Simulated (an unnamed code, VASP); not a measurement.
# One calculation of ZnF2, two programs

INCAR

```
SYSTEM = ZnF2
PREC     = Accurate       ! precision mode
ENCUT    = 600            ! plane-wave cutoff, eV
EDIFF    = 1E-6           ! SCF threshold, eV
ISMEAR   = 0              ! smearing method
SIGMA    = 0.02           ! smearing width, eV
LREAL    = .FALSE.        ! projectors in reciprocal space
LASPH    = .TRUE.         ! aspherical terms in the spheres
NELM     = 120            ! most SCF steps
ALGO     = Normal         ! electronic algorithm
ISIF     = 2              ! what is computed and relaxed
LWAVE    = .FALSE.        ! write WAVECAR
LCHARG   = .FALSE.        ! write CHGCAR
GGA      = PE             ! functional
NBANDS   = 35             ! bands
GGA_COMPAT= .FALSE.
```

Contents of KPOINTS:

```
Automatic mesh
0
G
  6 6 8
  0 0 0
```

File POSCAR:

```
ZnF2
1.0
    4.8000348590      0.0000000000      0.0000000000
    0.0000000000      4.8000348590      0.0000000000
    0.0000000000      0.0000000000      3.1754915767
Zn F
2 4
Direct
    0.0000000000      0.0000000000      0.0000000000
    0.5000000000      0.5000000000      0.5000000000
    0.3043835373      0.3043835373      0.0000000000
    0.1956164627      0.8043835373      0.5000000000
    0.6956164627      0.6956164627      0.0000000000
    0.8043835373      0.1956164627      0.5000000000
```

Input for the unnamed code:

```yaml
crystal:
  lattice:
    - [4.800034859, 0.0, 0.0]
    - [0.0, 4.800034859, 0.0]
    - [0.0, 0.0, 3.1754915767]
  atoms:
    - { symbol: Zn, position: [0.0, 0.0, 0.0] }
    - { symbol: Zn, position: [0.5, 0.5, 0.5] }
    - { symbol: F, position: [0.3043835373, 0.3043835373, 0.0] }
    - { symbol: F, position: [0.1956164627, 0.8043835373, 0.5] }
    - { symbol: F, position: [0.6956164627, 0.6956164627, 0.0] }
    - { symbol: F, position: [0.8043835373, 0.1956164627, 0.5] }
basis:
  ecutwfc: 420
kpoints:
  mp_grid: { grid: [6, 6, 8] }
hamiltonian:
  xc: pbe
scf:
  occupations: { method: gaussian, width: 0.02 }
output:
  forces: false
  stress: false
  eigenvalues: true
  eigenstates:
    kpoints:
      - [0.0, 0.5, 0.5]
      - [0.015278985, 0.5, 0.5]
      - [-0.015278985, 0.5, 0.5]
      - [0.0, 0.515278985, 0.5]
      - [0.0, 0.484721015, 0.5]
      - [0.0, 0.5, 0.510107904]
      - [0.0, 0.5, 0.489892096]
      - [0.010803874, 0.510803874, 0.5]
      - [-0.010803874, 0.489196126, 0.5]
      - [0.010803874, 0.5, 0.507147367]
      - [-0.010803874, 0.5, 0.492852633]
      - [0.0, 0.510803874, 0.507147367]
      - [0.0, 0.489196126, 0.492852633]
      - [0.008821326, 0.508821326, 0.505835801]
      - [-0.008821326, 0.491178674, 0.494164199]
      - [0.0, 0.0, 0.0]
      - [0.015278985, 0.0, 0.0]
      - [-0.015278985, 0.0, 0.0]
      - [0.0, 0.015278985, 0.0]
      - [0.0, -0.015278985, 0.0]
      - [0.0, 0.0, 0.010107904]
      - [0.0, 0.0, -0.010107904]
      - [0.010803874, 0.010803874, 0.0]
      - [-0.010803874, -0.010803874, 0.0]
      - [0.010803874, 0.0, 0.007147367]
      - [-0.010803874, 0.0, -0.007147367]
      - [0.0, 0.010803874, 0.007147367]
      - [0.0, -0.010803874, -0.007147367]
      - [0.008821326, 0.008821326, 0.005835801]
      - [-0.008821326, -0.008821326, -0.005835801]
    e_range: [-5.021427, 5.021427]
checkpoint:
  read: start.run
  write: ck
  compress: false
  write_wavefunctions: false
  write_every: 100000
```

Alike in both runs: task single point; functional PBE; k mesh 6 × 6 × 8; occupations gaussian, width 0.02 eV; no spin polarisation.

|  | VASP | unnamed code |
| --- | --- | --- |
| version | VASP 6.6.1 | unnamed code |
| potentials or method | VASP PAW PBE potentials, release 64 (Zn, F) | scalar-relativistic, plane waves, PAW |
| plane-wave cutoff (eV) | 600 | 420 |
| valence electrons in the cell | 52 | 52 |

The unnamed code gave:

- gap on the k mesh at the Fermi level (eV): 3.52
- least direct gap on the mesh (eV): 3.53

**Question.** Which values does VASP return?

**Answer.** gap on the k mesh at the Fermi level (eV): 3.46; least direct gap on the mesh (eV): 3.46.

Cost of the runs:

- unnamed code: 4 s of wall time on 1 thread of an Intel Xeon Platinum 8488C (Sapphire Rapids), started by `dft run input.yaml --threads 1 --pin off --max-ram 2560MiB --backend cpu --events-out ev --progress --plain --runs-dir out`.

Each run was timed once on a shared host, so it is rough. A run may also have computed things that aren't shown. The unnamed code was a development build.
